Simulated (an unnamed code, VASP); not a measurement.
# Two plane-wave programs on SiO2

Contents of INCAR:

```
SYSTEM = SiO2
  PREC = Accurate
  ENCUT = 600
  EDIFF = 1E-7
  ISMEAR = 0
  SIGMA = 0.1
  LREAL = .FALSE.
  LASPH = .TRUE.
  NELM = 60
  ALGO = Normal
  ISIF = 3
  LWAVE = .FALSE.
  LCHARG = .FALSE.
  GGA = PE
  IBRION = 2
  NSW = 90
  EDIFFG = -0.04
```

Contents of KPOINTS:

```
regular mesh
0
G
  6 6 4
  0 0 0
```

Contents of POSCAR:

```
SiO2
1.0
    5.1871393300      0.0000000000      0.0000000000
   -2.5935696700      4.4921944300      0.0000000000
    0.0000000000      0.0000000000      5.6800011400
Si O
3 6
Direct
    0.0000000000      0.5000000000      0.0000000000
    0.5000000000      0.5000000000      0.3333333300
    0.5000000000      0.0000000000      0.6666666700
    0.7889564600      0.5779129200      0.1666666700
    0.2600459800      0.5200919700      0.1666666700
    0.7889564600      0.2110435400      0.8333333300
    0.2600459800      0.7399540200      0.8333333300
    0.4220870800      0.2110435400      0.5000000000
    0.4799080300      0.7399540200      0.5000000000
```

Input for the unnamed code:

```yaml
crystal:
  lattice:
    - [5.18713933, 0.0, 0.0]
    - [-2.59356967, 4.49219443, 0.0]
    - [0.0, 0.0, 5.68000114]
  atoms:
    - { symbol: Si, position: [0.0, 0.5, 0.0] }
    - { symbol: Si, position: [0.5, 0.5, 0.33333333] }
    - { symbol: Si, position: [0.5, 0.0, 0.66666667] }
    - { symbol: O, position: [0.78895646, 0.57791292, 0.16666667] }
    - { symbol: O, position: [0.26004598, 0.52009197, 0.16666667] }
    - { symbol: O, position: [0.78895646, 0.21104354, 0.83333333] }
    - { symbol: O, position: [0.26004598, 0.73995402, 0.83333333] }
    - { symbol: O, position: [0.42208708, 0.21104354, 0.5] }
    - { symbol: O, position: [0.47990803, 0.73995402, 0.5] }
basis:
  ecutwfc: 420
kpoints:
  mp_grid: { grid: [6, 6, 4] }
hamiltonian:
  xc: pbe
scf:
  occupations: { method: gaussian, width: 0.1 }
  lower_state_search: "off"
output:
  forces: true
  stress: true
  eigenvalues: true
relax:
  adjacent_minimum: "off"
  f_tol: 0.04
  max_steps: 70
  cell: { stress_tol: 0.4 }
```

Alike in both runs: task relaxation of cell and atoms; functional PBE; k mesh 6 × 6 × 4; occupations gaussian, width 0.1 eV; no spin polarisation.

```csv
,VASP,unnamed code
version,VASP 6.6.1,unnamed code
potentials or method,"VASP PAW PBE potentials, release 64 (Si, O), cutoff 600 eV","scalar-relativistic, plane waves, PAW"
valence electrons in the cell,48,48
```

The unnamed code gave:

| Property | Result |
| --- | --- |
| gap on the k mesh at the Fermi level, each at its own relaxed structure (eV) | 5.54 |
| relaxed volume (Å³/atom) | 14.03 |
| relaxed cell length with the largest relative difference (Å) | 5.588 |

Problem. What did VASP give for the same quantities?

Solution. gap on the k mesh at the Fermi level, each at its own relaxed structure (eV): 5.56; relaxed volume (Å³/atom): 13.98; relaxed cell length with the largest relative difference (Å): 5.580.

Cost of the runs:

|  | unnamed code | VASP |
| --- | --- | --- |
| wall time | 64 s | not given |
| run on | 1 thread | 1 core |
| processor | Intel Xeon Platinum 8259CL (Skylake/Cascade Lake) | Intel Xeon 8259CL |
| launch command | `dft run input.yaml --threads 1 --pin off --max-ram 2560MiB --backend cpu --events-out ev --progress --plain --runs-dir out` | `mpirun -np 1 vasp_std > vasp.out` |

Each run was timed once on a host shared with other jobs, which can slow it. The unnamed code's time covers its whole relaxation, of 6 steps. The unnamed code was a development build. These times show the scale of the cost.
